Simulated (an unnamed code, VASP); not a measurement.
**AlAs in VASP and in the unnamed code**

File INCAR:

```
PREC = Accurate
ENCUT = 450
EDIFF = 1E-7
ISMEAR = 0
SIGMA = 0.02
LREAL = False
LASPH = True
NELM = 120
ALGO = Normal
ISIF = 2
LWAVE = False
LCHARG = False
GGA = PS
IBRION = 2
NSW = 60
EDIFFG = -0.002
GGA_COMPAT = False
NELMIN = 4
```

The input KPOINTS:

```
Automatic mesh
0
Gamma
  8 8 8
```

Contents of POSCAR:

```
AlAs
1.0
   -0.0148955186      2.8237222160      2.8507502604
    2.8237222160     -0.0148955186      2.8507502604
    2.8088266974      2.8088266974      0.0000000000
Al As
1 1
Direct
   -0.0008856225     -0.0008856225      0.0008856225
    0.2508856225      0.2508856225      0.2491143775
```

Input for the unnamed code:

```yaml
crystal:
  lattice:
    - [-0.0148955186, 2.823722216, 2.8507502604]
    - [2.823722216, -0.0148955186, 2.8507502604]
    - [2.8088266974, 2.8088266974, 0.0]
  atoms:
    - { symbol: Al, position: [-0.0008856225, -0.0008856225, 0.0008856225] }
    - { symbol: As, position: [0.2508856225, 0.2508856225, 0.2491143775] }
basis:
  ecutwfc: 420
kpoints:
  mp_grid: { grid: [8, 8, 8] }
hamiltonian:
  xc: pbesol
  pseudopotentials: { kind: paw, paw: { folder: soft_1 } }
scf:
  occupations: { method: gaussian, width: 0.02 }
output:
  forces: true
  stress: true
  eigenvalues: true
relax:
  adjacent_minimum: "off"
  f_tol: 0.002
  max_steps: 40
```

Change from the starting cell: strained cell.

Alike in both runs: task relaxation of the atoms; functional PBEsol; k mesh 8 × 8 × 8; occupations gaussian, width 0.02 eV; no spin polarisation.

```csv
,VASP,unnamed code
version,VASP 6.6.1,unnamed code
potentials or method,"VASP PAW PBE potentials, release 64 (Al, As), cutoff 450 eV","scalar-relativistic, plane waves, PAW"
valence electrons in the cell,8,18
```

```csv
,VASP,unnamed code,unnamed code less VASP
"gap on the k mesh at the Fermi level, each at its own relaxed structure (eV)",1.24,1.26,+0.012
```

VASP's potentials were made for PBE, not for PBEsol, and the unnamed code warns of the same on its side. VASP's potentials hold 8 valence electrons a cell and the unnamed code's 18, so a difference there can come from the potentials and not from the codes. The unnamed code's warnings: stress scf threshold loose.

Time and hardware:

|  | VASP | unnamed code |
| --- | --- | --- |
| wall time | not given | 3.4 s |
| run on | 1 core | 4 threads |
| processor | Intel Xeon 6975P-C | Arm Neoverse V1 |
| launch command | `mpirun -np 1 vasp_std > vasp.out` | `dft run input.yaml --threads 4 --pin off --max-ram 10240MiB --backend cpu --events-out ev --progress --plain --runs-dir out` |

Each run was timed once on a shared host, so it is rough. The unnamed code's time covers its whole relaxation, of 2 steps. The unnamed code was a development build. These times show the scale of the cost.
